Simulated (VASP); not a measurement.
# EuO (Fm-3m) in VASP: single point with PBE

Aim: the single point of EuO with PBE.

All numbers are computed with VASP 6.6.1; they aren't measurements. Logs are shortened: lines on timing, memory, paths and dates and some standing lists are left out, and cuts for length are marked.

**1. The cell of the first run**

Symmetry: Fm-3m, No. 225, cubic system. The conventional cell has a = 5.062 Å, b = 5.062 Å, c = 5.062 Å, α = 90.00°, β = 90.00°, γ = 90.00°. Within 3.3 Å of Eu (site symmetry m-3m) lie 6 O at 2.53 Å. Within 3.3 Å of O (site symmetry m-3m) lie 6 Eu at 2.53 Å.

**2. Single point, PBE, collinear spin, ferromagnetic start**

INCAR

```
PREC = Accurate ; ENCUT = 600
EDIFF = 1E-6 ; ISMEAR = 0
SIGMA = 0.1 ; LREAL = F
LASPH = T ; NELM = 200
ALGO = Normal ; ISIF = 2
LWAVE = F ; LCHARG = F
ISPIN = 2 ; MAGMOM = -7.25 0
LORBIT = 11 ; LMAXMIX = 6
GGA = PE ; NBANDS = 22
GGA_COMPAT = F
```

KPOINTS

```
Automatic mesh
0
Gamma
  18 18 18
```

POSCAR

```
EuO
1.0
    0.0000000000      2.5309479810      2.5309479810
    2.5309479810      0.0000000000      2.5309479810
    2.5309479810      2.5309479810      0.0000000000
Eu O
1 1
Direct
    0.0000000000      0.0000000000      0.0000000000
    0.5000000000      0.5000000000      0.5000000000
```

Potentials or basis: VASP PAW PBE potentials, release 64 (Eu, O).

Run with:

```console
$ cat potpaw_PBE.64/Eu/POTCAR potpaw_PBE.64/O/POTCAR > POTCAR
$ mpirun -np 1 vasp_std > vasp.out
```

OUTCAR:

```text
PREC = Accurate
   ENCUT = 600
   EDIFF = 1E-6
   ISMEAR = 0
   LREAL = F
   LASPH = T
   NELM = 200
   ISIF = 2
   ISPIN = 2
   LORBIT = 11
   GGA = PE

 ion  position               nearest neighbor table
   1  0.000  0.000  0.000-   2 2.53   2 2.53   2 2.53   2 2.53   2 2.53   2 2.53
   2  0.500  0.500  0.500-   1 2.53   1 2.53   1 2.53   1 2.53   1 2.53   1 2.53

  LATTYP: Found a face centered cubic cell.
 ALAT       =     5.0618959620

  Lattice vectors:

 A1 = (   0.0000000000,   2.5309479810,   2.5309479810)
 A2 = (   2.5309479810,   0.0000000000,   2.5309479810)
 A3 = (   2.5309479810,   2.5309479810,   0.0000000000)

Analysis of symmetry for initial positions (statically):
=====================================================================
 Subroutine PRICEL returns:
 Original cell was already a primitive cell.

 Routine SETGRP: Setting up the symmetry group for a
 face centered cubic supercell.

 Subroutine GETGRP returns: Found 48 space group operations
 (whereof 48 operations were pure point group operations)
 out of a pool of 48 trial point group operations.

The static configuration has the point symmetry O_h .

Analysis of symmetry for dynamics (positions and initial velocities):
=====================================================================
 Subroutine PRICEL returns:
 Original cell was already a primitive cell.

 Routine SETGRP: Setting up the symmetry group for a
 face centered cubic supercell.

 Subroutine GETGRP returns: Found 48 space group operations
 (whereof 48 operations were pure point group operations)
 out of a pool of 48 trial point group operations.

The dynamic configuration has the point symmetry O_h .

Analysis of structural, dynamic, and magnetic symmetry:
=====================================================================
 Subroutine PRICEL returns:
 Original cell was already a primitive cell.

 Routine SETGRP: Setting up the symmetry group for a
 face centered cubic supercell.

 Subroutine GETGRP returns: Found 48 space group operations
 (whereof 48 operations were pure point group operations)
 out of a pool of 48 trial point group operations.

The overall configuration has the point symmetry O_h .

 Subroutine INISYM returns: Found 48 space group operations
 (whereof 48 operations are pure point group operations),
 and found     1 'primitive' translations

----------------------------------------------------------------------------------------

                                     Primitive cell

  volume of cell :      32.4250

  direct lattice vectors                    reciprocal lattice vectors
     0.000000000  2.530947981  2.530947981    -0.197554436  0.197554436  0.197554436
     2.530947981  0.000000000  2.530947981     0.197554436 -0.197554436  0.197554436
     2.530947981  2.530947981  0.000000000     0.197554436  0.197554436 -0.197554436

  length of vectors
     3.579300960  3.579300960  3.579300960     0.342174320  0.342174320  0.342174320

  position of ions in fractional coordinates (direct lattice)
     0.000000000  0.000000000  0.000000000
     0.500000000  0.500000000  0.500000000

  ion indices of the primitive-cell ions
   primitive index   ion index
                 1           1
                 2           2

----------------------------------------------------------------------------------------

 KPOINTS: Automatic mesh

Automatic generation of k-mesh.
 Grid dimensions read from file:
 generate k-points for:   18   18   18

 Generating k-lattice:

  Cartesian coordinates                     Fractional coordinates (reciprocal lattice)
    -0.010975246  0.010975246  0.010975246     0.055555556  0.000000000  0.000000000
     0.010975246 -0.010975246  0.010975246     0.000000000  0.055555556  0.000000000
     0.010975246  0.010975246 -0.010975246     0.000000000  0.000000000  0.055555556

  Length of vectors
     0.019009684  0.019009684  0.019009684

  Shift w.r.t. Gamma in fractional coordinates (k-lattice)
     0.000000000  0.000000000  0.000000000

 Subroutine IBZKPT returns following result:
 ===========================================

 Found    195 irreducible k-points:

 Following reciprocal coordinates:
            Coordinates               Weight
  0.000000  0.000000  0.000000      1.000000
  0.055556  0.000000  0.000000      8.000000
  0.111111  0.000000  0.000000      8.000000
  0.166667  0.000000  0.000000      8.000000
  0.222222  0.000000  0.000000      8.000000
  0.277778  0.000000  0.000000      8.000000
[... 16 lines left out ...]
 -0.277778  0.055556  0.000000     24.000000
 -0.222222  0.055556  0.000000     24.000000
 [... further k-points ...]
   k-points           NKPTS =    195   k-points in BZ     NKDIM =    195   number of bands    NBANDS=     22
   number of dos      NEDOS =    301   number of ions     NIONS =      2
   total plane-waves  NPLWV =  27000
   dimension x,y,z NGX =    30 NGY =   30 NGZ =   30
   dimension x,y,z NGXF=    60 NGYF=   60 NGZF=   60
   ions per type =               1   1
   NGX,Y,Z   is equivalent  to a cutoff of  13.93, 13.93, 13.93 a.u.
   NGXF,Y,Z  is equivalent  to a cutoff of  27.87, 27.87, 27.87 a.u.
 SYSTEM =  unknown system
   PREC   = accura    normal or accurate (medium, high low for compatibility)
   ISTART =      0    job   : 0-new  1-cont  2-samecut
   ICHARG =      2    charge: 1-file 2-atom 10-const
   ISPIN  =      2    spin polarized calculation?
   LNONCOLLINEAR =      F non collinear calculations
   LSORBIT =      F    spin-orbit coupling
   LASPH  =      T    aspherical Exc in radial PAW
   ENCUT  =  600.0 eV  44.10 Ry    6.64 a.u.   7.15  7.15  7.15*2*pi/ulx,y,z
   NELM   =    200;   NELMIN=  2; NELMDL= -5     # of ELM steps
   EDIFF  = 0.1E-05   stopping-criterion for ELM
   LREAL  =      F    real-space projection
   EDIFFG = 0.1E-04   stopping-criterion for IOM
   NSW    =      0    number of steps for IOM
   IBRION =     -1    ionic relax: 0-MD 1-quasi-New 2-CG
   NFREE  =      0    steps in history (QN), initial steepest desc. (CG)
   ISIF   =      2    stress and relaxation
   ISYM   =      2    0-nonsym 1-usesym 2-fastsym
   POTIM  = 0.5000    time-step for ionic-motion
   TEBEG  =    0.0;   TEEND  =   0.0 temperature during run
   PSTRESS=    0.0 pullay stress
   NELECT =      23.0000    total number of electrons
   NUPDOWN=      -1.0000    fix difference up-down
   EMIN   =  10.00;   EMAX   =-10.00  energy-range for DOS
   EFERMI =   0.00;   METHOD = LEGACY
   ISMEAR =     0;   SIGMA  =   0.10  broadening in eV -4-tet -1-fermi 0-gaus
   EFERMI_NEDOS =   21; number of points for ismear=-14 and -15
   IALGO  =     38    algorithm
   IMIX   =      4    mixing-type and parameters
     AMIX     =   0.40;   BMIX     =  1.00
     AMIX_MAG =   1.60;   BMIX_MAG =  1.00
  volume/ion in A,a.u.               =      16.21       109.41
  Fermi-wavevector in a.u.,A,eV,Ry     =   1.460016  2.759030 29.002807  2.131646
  Thomas-Fermi vector in A             =   2.576515
   LORBIT       =     11    0 simple, 1 ext, 2 COOP (PROOUT), +10 PAW based schemes
   GGA     = PE    functional components
   LHFCALC =     F    Hartree Fock is set to
   AEXX    =    0.0000 exact exchange contribution
   IVDW    =     0    specifies the selected vdW correction
   LEPSILON=     F    determine dielectric tensor
   LRPA    =     F    only Hartree local field effects (RPA)
 spin polarized calculation
 Gauss-broadening in eV      SIGMA  =   0.10
  energy-cutoff  :      600.00
  volume of cell :       32.42
 maximum number of plane-waves:      1106
 NGX is ok and might be reduce to    30
   NGX = 15   NGY = 15   NGZ = 15

 number of electron      23.0000000 magnetization      -6.9470594

 Free energy of the ion-electron system (eV)
  ---------------------------------------------------
  ext. energy  EPLUGINS =         0.00000000
  ---------------------------------------------------
  free energy    TOTEN  =       -22.04530033 eV

  energy without entropy =      -22.03879172  energy(sigma->0) =      -22.04204602

 E-fermi :   5.0229     XC(G=0): -11.1287

 val. band max:        5.0226919039   @ k =  -0.4444   0.5000   0.0556
 cond. band min:       5.0234294032   @ k =   0.4444   0.3889   0.0556
 fundamental gap:      0.0007374993
 Fermi energy:         5.0229391280

 spin component 1

 k-point     1 :       0.0000    0.0000    0.0000
  band No.  band energies     occupation
      1     -33.4676      1.00000
      2     -13.9763      1.00000
      3     -12.5485      1.00000
      4     -12.5485      1.00000
      5     -12.5485      1.00000
      6       1.0891      1.00000
[... 14 lines left out ...]
     21      10.0875      0.00000
     22      16.2110      0.00000

 k-point     2 :       0.0556    0.0000    0.0000
  band No.  band energies     occupation
      1     -33.4632      1.00000
      2     -14.0710      1.00000
      3     -12.5517      1.00000
      4     -12.5517      1.00000
      5     -12.4677      1.00000
      6       0.9968      1.00000
[... 14 lines left out ...]
     21      10.2246      0.00000
     22      16.3762      0.00000

 k-point     3 :       0.1111    0.0000    0.0000
  band No.  band energies     occupation
      1     -33.4506      1.00000
      2     -14.3014      1.00000
      3     -12.5607      1.00000
      4     -12.5607      1.00000
      5     -12.2770      1.00000
      6       0.7522      1.00000
[... 14 lines left out ...]
     21      10.5531      0.00000
     22      16.8573      0.00000
[... 476 lines left out ...]
 k-point    23 :      -0.2778    0.0556    0.0000
  band No.  band energies     occupation
      1     -33.3708      1.00000
      2     -15.2231      1.00000
      3     -12.6772      1.00000
      4     -12.5933      1.00000
      5     -11.5950      1.00000
      6      -0.3918      1.00000
[... 14 lines left out ...]
     21      12.5489      0.00000
     22      19.2563      0.00000

 k-point    24 :      -0.2222    0.0556    0.0000
  band No.  band energies     occupation
      1     -33.3960      1.00000
      2     -14.9778      1.00000
      3     -12.6585      1.00000
      4     -12.5740      1.00000
      5     -11.7572      1.00000
      6      -0.1009      1.00000
[... 14 lines left out ...]
     21      11.9530      0.00000
     22      18.8656      0.00000

 [... further k-points ...]

 spin component 2

 k-point     1 :       0.0000    0.0000    0.0000
  band No.  band energies     occupation
      1     -36.5021      1.00000
      2     -14.8400      1.00000
      3     -14.8400      1.00000
      4     -14.8400      1.00000
      5     -13.9068      1.00000
      6       0.9996      1.00000
[... 14 lines left out ...]
     21       8.9599      0.00000
     22      14.2369      0.00000

 k-point     2 :       0.0556    0.0000    0.0000
  band No.  band energies     occupation
      1     -36.4987      1.00000
      2     -14.9893      1.00000
      3     -14.8430      1.00000
      4     -14.8430      1.00000
      5     -13.7662      1.00000
      6       0.8896      1.00000
[... 14 lines left out ...]
     21       9.0676      0.00000
     22      14.4315      0.00000

 k-point     3 :       0.1111    0.0000    0.0000
  band No.  band energies     occupation
      1     -36.4889      1.00000
      2     -15.2973      1.00000
      3     -14.8518      1.00000
      4     -14.8518      1.00000
      5     -13.4832      1.00000
      6       0.6056      1.00000
[... 14 lines left out ...]
     21       9.3719      0.00000
     22      14.9850      0.00000
[... 476 lines left out ...]
 k-point    23 :      -0.2778    0.0556    0.0000
  band No.  band energies     occupation
      1     -36.4268      1.00000
      2     -16.3341      1.00000
      3     -14.9513      1.00000
      4     -14.8881      1.00000
      5     -12.5997      1.00000
      6      -0.6485      1.00000
[... 14 lines left out ...]
     21      11.4202      0.00000
     22      17.6022      0.00000

 k-point    24 :      -0.2222    0.0556    0.0000
  band No.  band energies     occupation
      1     -36.4463      1.00000
      2     -16.0699      1.00000
      3     -14.9333      1.00000
      4     -14.8697      1.00000
      5     -12.8097      1.00000
      6      -0.3261      1.00000
[... 14 lines left out ...]
     21      10.8283      0.00000
     22      17.1539      0.00000

 [... further k-points ...]
[... 5 lines left out ...]
  --------------------------------------------------------------------------------------
  -------------------------------------------------------------------------------------
  Total       -0.0487373     -0.0487373     -0.0487373      0.0000000      0.0000000     -0.0000000
  in kB       -2.4081976     -2.4081976     -2.4081976      0.0000000      0.0000000     -0.0000000
  external PRESSURE =      -2.4081976 kB  Pullay stress =       0.0000000 kB

 VOLUME and BASIS-vectors are now :
 -----------------------------------------------------------------------------
  energy-cutoff  :      600.00
  volume of cell :       32.42
      direct lattice vectors                 reciprocal lattice vectors
     0.000000000  2.530947981  2.530947981    -0.197554436  0.197554436  0.197554436
     2.530947981  0.000000000  2.530947981     0.197554436 -0.197554436  0.197554436
     2.530947981  2.530947981  0.000000000     0.197554436  0.197554436 -0.197554436

 POSITION                                       TOTAL-FORCE (eV/Angst)
 -----------------------------------------------------------------------------------
      0.00000      0.00000      0.00000         0.000000     -0.000000      0.000000
      2.53095      2.53095      2.53095        -0.000000      0.000000     -0.000000
 -----------------------------------------------------------------------------------
    total drift:                                0.000000      0.000000      0.000000

  FREE ENERGIE OF THE ION-ELECTRON SYSTEM (eV)
  ---------------------------------------------------
  free  energy   TOTEN  =       -22.0453003275 eV

  energy  without entropy=      -22.0387917194  energy(sigma->0) =      -22.04204602

 total charge

# of ion       s       p       d       f       tot
--------------------------------------------------
    1        2.033   5.768   0.428   6.599  14.828
    2        1.552   3.411   0.000   0.000   4.963
--------------------------------------------------
tot          3.585   9.179   0.428   6.599  19.791

 magnetization (x)

# of ion       s       p       d       f       tot
--------------------------------------------------
    1        0.012   0.105  -0.149  -6.541  -6.574
    2        0.004   0.092   0.000   0.000   0.097
--------------------------------------------------
tot          0.016   0.197  -0.149  -6.541  -6.477
```

Wall time 5.2 min (1 thread of Intel Xeon 6975P-C (Granite Rapids), shared host); peak memory 0.42 GiB.

Results:

| Quantity | Value |
| --- | --- |
| Free energy | -22.0453 eV |
| Pressure | -0.2 GPa |
| Net moment | -6.95 μB per cell |
| Site moments | Eu -6.57; O +0.10 μB |
| Valence electrons inside the program's atomic spheres | Eu 14.83; O 4.96 |

Caveat: spin-orbit coupling is left out, which moves the levels of the heavy elements; a cell with one magnetic atom can't hold antiferromagnetic order, which such compounds often take; without U or exact exchange the f levels are misplaced, which can close gaps and shift moments and volumes.
